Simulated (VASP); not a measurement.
# Mg in VASP: single point with PBEsol+D4

Aim: the single point of Mg with PBEsol+D4.

Program: VASP 6.6.1. These are calculated values, not measurements. Logs are shortened: lines on timing, memory, paths and dates and some standing lists are left out, and cuts for length are marked.

**1. The cell of the first run**

The cell holds a slab with vacuum, 4 atoms: a = 3.250 Å, b = 3.250 Å, c = 27.965 Å, α = 90.00°, β = 90.00°, γ = 120.00°.

**2. Single point, PBEsol+D4**

INCAR reads:

```
SYSTEM = Mg
  PREC = Accurate
  ENCUT = 520
  EDIFF = 1E-6
  ISMEAR = 1
  SIGMA = 0.1
  LREAL = .False.
  LASPH = .True.
  NELM = 120
  ALGO = Normal
  ISIF = 2
  LWAVE = .False.
  LCHARG = .False.
  LDIPOL = .True.
  IDIPOL = 3
  DIPOL = 0.5 0.5 0.387
  GGA = PS
  IVDW = 13
  NBANDS = 12
  GGA_COMPAT = .False.
  NELMDL = -8
```

KPOINTS reads:

```
Automatic mesh
0
Gamma
  12 12 1
  0 0 0
```

POSCAR reads:

```
Mg
1.0
    3.2499138488      0.0000000000      0.0000000000
   -1.6249569244      2.8145079532      0.0000000000
    0.0000000000      0.0000000000     27.9650906593
Mg
4
Direct
    0.3333333333      0.6666666667      0.2503120796
    0.6666666667      0.3333333333      0.3415247857
    0.3333333333      0.6666666667      0.4321238926
    0.6666666667      0.3333333333      0.5228822232
```

Potentials or basis: VASP PAW PBE potentials, release 64 (Mg).

Command:

```sh
cat potpaw_PBE.64/Mg/POTCAR > POTCAR
mpirun -np 1 vasp_std > vasp.out
```

OUTCAR:

```text
SYSTEM = Mg
   PREC = Accurate
   ENCUT = 520
   EDIFF = 1E-6
   ISMEAR = 1
   LREAL = .False.
   LASPH = .True.
   NELM = 120
   ISIF = 2
   GGA = PS
   IVDW = 13
   NELMDL = -8

 ion  position               nearest neighbor table
   1  0.333  0.667  0.250-   2 3.17   2 3.17   2 3.17
   2  0.667  0.333  0.342-   3 3.15   3 3.15   3 3.15   1 3.17   1 3.17   1 3.17
   3  0.333  0.667  0.432-   2 3.15   2 3.15   2 3.15   4 3.16   4 3.16   4 3.16
   4  0.667  0.333  0.523-   3 3.16   3 3.16   3 3.16

  LATTYP: Found a hexagonal cell.
 ALAT       =     3.2499138488
 C/A-ratio  =     8.6048713782

  Lattice vectors:

 A1 = (   3.2499138488,   0.0000000000,   0.0000000000)
 A2 = (  -1.6249569244,   2.8145079532,   0.0000000000)
 A3 = (   0.0000000000,   0.0000000000,  27.9650906593)

Analysis of symmetry for initial positions (statically):
=====================================================================
 Subroutine PRICEL returns:
 Original cell was already a primitive cell.

 Routine SETGRP: Setting up the symmetry group for a
 hexagonal supercell.

 Subroutine GETGRP returns: Found  6 space group operations
 (whereof  6 operations were pure point group operations)
 out of a pool of 24 trial point group operations.

The static configuration has the point symmetry C_3v.

Analysis of symmetry for dynamics (positions and initial velocities):
=====================================================================
 Subroutine PRICEL returns:
 Original cell was already a primitive cell.

 Routine SETGRP: Setting up the symmetry group for a
 hexagonal supercell.

 Subroutine GETGRP returns: Found  6 space group operations
 (whereof  6 operations were pure point group operations)
 out of a pool of 24 trial point group operations.

The dynamic configuration has the point symmetry C_3v.

 Subroutine INISYM returns: Found  6 space group operations
 (whereof  6 operations are pure point group operations),
 and found     1 'primitive' translations

----------------------------------------------------------------------------------------

                                     Primitive cell

  volume of cell :     255.7941

  direct lattice vectors                    reciprocal lattice vectors
     3.249913849  0.000000000  0.000000000     0.307700464  0.177650946  0.000000000
    -1.624956924  2.814507953  0.000000000     0.000000000  0.355301892  0.000000000
     0.000000000  0.000000000 27.965090659     0.000000000  0.000000000  0.035758869

  length of vectors
     3.249913849  3.249913849 27.965090659     0.355301892  0.355301892  0.035758869

  position of ions in fractional coordinates (direct lattice)
     0.333333333  0.666666667  0.250312080
     0.666666667  0.333333333  0.341524786
     0.333333333  0.666666667  0.432123893
     0.666666667  0.333333333  0.522882223

  ion indices of the primitive-cell ions
   primitive index   ion index
                 1           1
                 2           2
                 3           3
                 4           4

----------------------------------------------------------------------------------------

 KPOINTS: Automatic mesh

Automatic generation of k-mesh.
 Grid dimensions read from file:
 generate k-points for:   12   12    1

 Generating k-lattice:

  Cartesian coordinates                     Fractional coordinates (reciprocal lattice)
     0.025641705  0.014804245  0.000000000     0.083333333  0.000000000  0.000000000
     0.000000000  0.029608491  0.000000000     0.000000000  0.083333333  0.000000000
     0.000000000  0.000000000  0.035758869     0.000000000  0.000000000  1.000000000

  Length of vectors
     0.029608491  0.029608491  0.035758869

  Shift w.r.t. Gamma in fractional coordinates (k-lattice)
     0.000000000  0.000000000  0.000000000

 Subroutine IBZKPT returns following result:
 ===========================================

 Found     19 irreducible k-points:

 Following reciprocal coordinates:
            Coordinates               Weight
  0.000000  0.000000  0.000000      1.000000
  0.083333  0.000000  0.000000      6.000000
  0.166667  0.000000  0.000000      6.000000
  0.250000  0.000000  0.000000      6.000000
  0.333333 -0.000000  0.000000      6.000000
  0.416667 -0.000000  0.000000      6.000000
[... 11 lines left out ...]
  0.333333  0.250000  0.000000     12.000000
  0.333333  0.333333  0.000000      2.000000
   k-points           NKPTS =     19   k-points in BZ     NKDIM =     19   number of bands    NBANDS=     12
   number of dos      NEDOS =    301   number of ions     NIONS =      4
   total plane-waves  NPLWV = 120960
   dimension x,y,z NGX =    24 NGY =   24 NGZ =  210
   dimension x,y,z NGXF=    48 NGYF=   48 NGZF=  420
   ions per type =               4
   NGX,Y,Z   is equivalent  to a cutoff of  12.28, 12.28, 12.48 a.u.
   NGXF,Y,Z  is equivalent  to a cutoff of  24.55, 24.55, 24.97 a.u.
 SYSTEM =  Mg
   PREC   = accura    normal or accurate (medium, high low for compatibility)
   ISTART =      0    job   : 0-new  1-cont  2-samecut
   ICHARG =      2    charge: 1-file 2-atom 10-const
   ISPIN  =      1    spin polarized calculation?
   LNONCOLLINEAR =      F non collinear calculations
   LSORBIT =      F    spin-orbit coupling
   LASPH  =      T    aspherical Exc in radial PAW
   ENCUT  =  520.0 eV  38.22 Ry    6.18 a.u.   6.04  6.04 52.00*2*pi/ulx,y,z
   NELM   =    120;   NELMIN=  2; NELMDL= -8     # of ELM steps
   EDIFF  = 0.1E-05   stopping-criterion for ELM
   LREAL  =      F    real-space projection
   EDIFFG = 0.1E-04   stopping-criterion for IOM
   NSW    =      0    number of steps for IOM
   IBRION =     -1    ionic relax: 0-MD 1-quasi-New 2-CG
   NFREE  =      0    steps in history (QN), initial steepest desc. (CG)
   ISIF   =      2    stress and relaxation
   ISYM   =      2    0-nonsym 1-usesym 2-fastsym
   POTIM  = 0.5000    time-step for ionic-motion
   TEBEG  =    0.0;   TEEND  =   0.0 temperature during run
   PSTRESS=    0.0 pullay stress
   NELECT =       8.0000    total number of electrons
   NUPDOWN=      -1.0000    fix difference up-down
   EMIN   =  10.00;   EMAX   =-10.00  energy-range for DOS
   EFERMI =   0.00;   METHOD = LEGACY
   ISMEAR =     1;   SIGMA  =   0.10  broadening in eV -4-tet -1-fermi 0-gaus
   EFERMI_NEDOS =   21; number of points for ismear=-14 and -15
   IALGO  =     38    algorithm
   IMIX   =      4    mixing-type and parameters
     AMIX     =   0.40;   BMIX     =  1.00
     AMIX_MAG =   1.60;   BMIX_MAG =  1.00
  volume/ion in A,a.u.               =      63.95       431.55
  Fermi-wavevector in a.u.,A,eV,Ry     =   0.515792  0.974706  3.619713  0.266041
  Thomas-Fermi vector in A             =   1.531409
   LORBIT       =      0    0 simple, 1 ext, 2 COOP (PROOUT), +10 PAW based schemes
   GGA     = PS    functional components
   LHFCALC =     F    Hartree Fock is set to
   AEXX    =    0.0000 exact exchange contribution
   IVDW    =    13    specifies the selected vdW correction
   LEPSILON=     F    determine dielectric tensor
   LRPA    =     F    only Hartree local field effects (RPA)
 non-spin polarized calculation
 Methfessel and Paxton  Order N= 1 SIGMA  =   0.10
  energy-cutoff  :      520.00
  volume of cell :      255.79
 maximum number of plane-waves:      6984
   NGX = 13   NGY = 13   NGZ =103

 dipolmoment           0.000000      0.000000     -0.001185 electrons x Angstroem

 number of electron       8.0000000 magnetization

 dipolmoment           0.000000      0.000000      0.000065 electrons x Angstroem

 Free energy of the ion-electron system (eV)
  ---------------------------------------------------
  ext. energy  EPLUGINS =         0.00000000
  ---------------------------------------------------
  free energy    TOTEN  =        -6.11105244 eV

  energy without entropy =       -6.10313656  energy(sigma->0) =       -6.10841381

 E-fermi :  -1.4528     XC(G=0):  -3.7239

 val. band max:       -1.4578323537   @ k =   0.3333   0.1667   0.0000
 cond. band min:      -1.4292276990   @ k =   0.1667   0.0833   0.0000
 fundamental gap:      0.0286046547
 Fermi energy:        -1.4527843139

 k-point     1 :       0.0000    0.0000    0.0000
  band No.  band energies     occupation
      1      -7.9951      2.00000
      2      -7.1863      2.00000
      3      -5.8409      2.00000
      4      -4.0037      2.00000
      5      -2.2912      2.00000
      6      -0.0284     -0.00000
      7       1.5163      0.00000
      8       2.2970      0.00000
      9       2.4446      0.00000
     10       3.4857      0.00000
     11       3.5294      0.00000
     12       5.2495      0.00000

 k-point     2 :       0.0833    0.0000    0.0000
  band No.  band energies     occupation
      1      -7.8632      2.00000
      2      -7.0552      2.00000
      3      -5.7109      2.00000
      4      -3.8745      2.00000
      5      -2.1681      2.00000
      6       0.0956     -0.00000
      7       1.6429      0.00000
      8       2.4257      0.00000
      9       2.5746      0.00000
     10       3.6108      0.00000
     11       3.6566      0.00000
     12       5.3683      0.00000

 k-point     3 :       0.1667    0.0000    0.0000
  band No.  band energies     occupation
      1      -7.4686      2.00000
      2      -6.6629      2.00000
      3      -5.3220      2.00000
      4      -3.4884      2.00000
      5      -1.7986      2.00001
      6       0.4616     -0.00000
      7       2.0171      0.00000
      8       2.8081      0.00000
      9       2.9621      0.00000
     10       3.9684      0.00000
     11       4.0258      0.00000
     12       4.6503      0.00000

 k-point     4 :       0.2500    0.0000    0.0000
  band No.  band energies     occupation
      1      -6.8145      2.00000
      2      -6.0128      2.00000
      3      -4.6780      2.00000
      4      -2.8520      2.00000
      5      -1.1831     -0.00092
      6       1.0067      0.00000
      7       2.4210      0.00000
      8       2.5170      0.00000
      9       3.1011      0.00000
     10       3.4864      0.00000
     11       3.6499      0.00000
     12       4.2335      0.00000

 k-point     5 :       0.3333   -0.0000    0.0000
  band No.  band energies     occupation
      1      -5.9061      2.00000
      2      -5.1104      2.00000
      3      -3.7863      2.00000
      4      -1.9907      2.00000
      5      -0.3245     -0.00000
      6       0.1730     -0.00000
      7       0.9269      0.00000
      8       2.0539      0.00000
      9       2.2258      0.00000
     10       3.6053      0.00000
     11       3.9848      0.00000
     12       4.3741      0.00000
[... 153 lines left out ...]
      1      -2.9989      2.00000
      2      -2.9842      2.00000
      3      -2.2566      2.00000
      4      -2.2293      2.00000
      5      -0.8533     -0.00000
      6      -0.7811     -0.00000
      7       0.7538      0.00000
      8       0.8696      0.00000
      9       1.9174      0.00000
     10       2.2891      0.00000
     11       2.4693      0.00000
     12       2.6504      0.00000

 k-point    17 :       0.2500    0.2500    0.0000
  band No.  band energies     occupation
      1      -4.4966      2.00000
      2      -3.7123      2.00000
      3      -2.4161      2.00000
      4      -0.8294     -0.00000
      5      -0.0259     -0.00000
      6       0.3360     -0.00000
      7       0.6811      0.00000
      8       0.8322      0.00000
      9       1.0182      0.00000
     10       2.1586      0.00000
     11       2.3474      0.00000
     12       3.2552      0.00000

 k-point    18 :       0.3333    0.2500    0.0000
  band No.  band energies     occupation
      1      -3.2369      2.00000
      2      -2.4739      2.00000
      3      -1.7623      2.00011
      4      -1.3760      0.03752
      5      -0.7480     -0.00000
      6      -0.3654     -0.00000
      7       0.1535     -0.00000
      8       0.8556      0.00000
      9       0.9618      0.00000
     10       1.9342      0.00000
     11       2.2745      0.00000
     12       2.3678      0.00000

 k-point    19 :       0.3333    0.3333    0.0000
  band No.  band energies     occupation
      1      -1.8998      2.00000
      2      -1.8966      2.00000
      3      -1.8610      2.00000
      4      -1.1900     -0.00129
      5      -1.1850     -0.00101
      6      -1.1342     -0.00006
      7       0.0945     -0.00000
      8       0.6068      0.00000
      9       0.6072      0.00000
     10       1.7793      0.00000
     11       2.3996      0.00000
     12       2.4016      0.00000

------------------------ aborting loop because EDIFF is reached ----------------------------------------

 vacuum level on the upper side and lower side of the slab       (xc-potential included)        -0.041        -0.037

  DFT-D4 for vdW energy calculation

  Edisp (eV):   -0.27564

  FORCE on cell =-STRESS in cart. coord.  units (eV):
  Direction    XX          YY          ZZ          XY          YZ          ZX
  --------------------------------------------------------------------------------------
  -------------------------------------------------------------------------------------
  Total      -1.99516    -1.99516     0.33074    -0.00000     0.00000     0.00000
  in kB     -12.49678   -12.49678     2.07161    -0.00000     0.00000     0.00000
  external pressure =       -7.64 kB  Pullay stress =        0.00 kB

 VOLUME and BASIS-vectors are now :
 -----------------------------------------------------------------------------
  energy-cutoff  :      520.00
  volume of cell :      255.79
      direct lattice vectors                 reciprocal lattice vectors
     3.249913849  0.000000000  0.000000000     0.307700464  0.177650946  0.000000000
    -1.624956924  2.814507953  0.000000000     0.000000000  0.355301892  0.000000000
     0.000000000  0.000000000 27.965090659     0.000000000  0.000000000  0.035758869

 POSITION                                       TOTAL-FORCE (eV/Angst)
 -----------------------------------------------------------------------------------
     -0.00000      1.87634      7.00000         0.000000      0.000000     -0.024208
      1.62496      0.93817      9.55077         0.000000     -0.000000     -0.011306
     -0.00000      1.87634     12.08438         0.000000     -0.000000     -0.035386
      1.62496      0.93817     14.62245        -0.000000     -0.000000      0.070899
 -----------------------------------------------------------------------------------
    total drift:                                0.000000     -0.000000     -0.000014

  FREE ENERGIE OF THE ION-ELECTRON SYSTEM (eV)
  ---------------------------------------------------
  free  energy   TOTEN  =        -6.3866916541 eV

  energy  without entropy=       -6.3787757688  energy(sigma->0) =       -6.38405303

 vacuum level on the upper side and lower side of the slab         2.264         2.263
```

Run time: 1.7 min. Hardware: 1 thread of Intel Xeon (Emerald Rapids), shared host; peak memory 0.33 GiB.

Results:

```yaml
Free_energy: -6.3867 eV
Largest_force: 0.071 eV/Å
Band_gap_on_the_k_mesh: zero (bands 4 and 5 overlap by 1.46 eV)
Dispersion_energy_per_atom: -0.069 eV
```

Forces in eV/Å, atoms in the order of the input:
```
Mg   0.000  0.000 -0.024
Mg   0.000  0.000 -0.011
Mg   0.000  0.000 -0.035
Mg   0.000  0.000  0.071
```

Caveat: the PAW data sets were made with another functional, which shifts forces and pressure a little.

The gap in the log of VASP goes by the Fermi energy; the results here count the filled bands.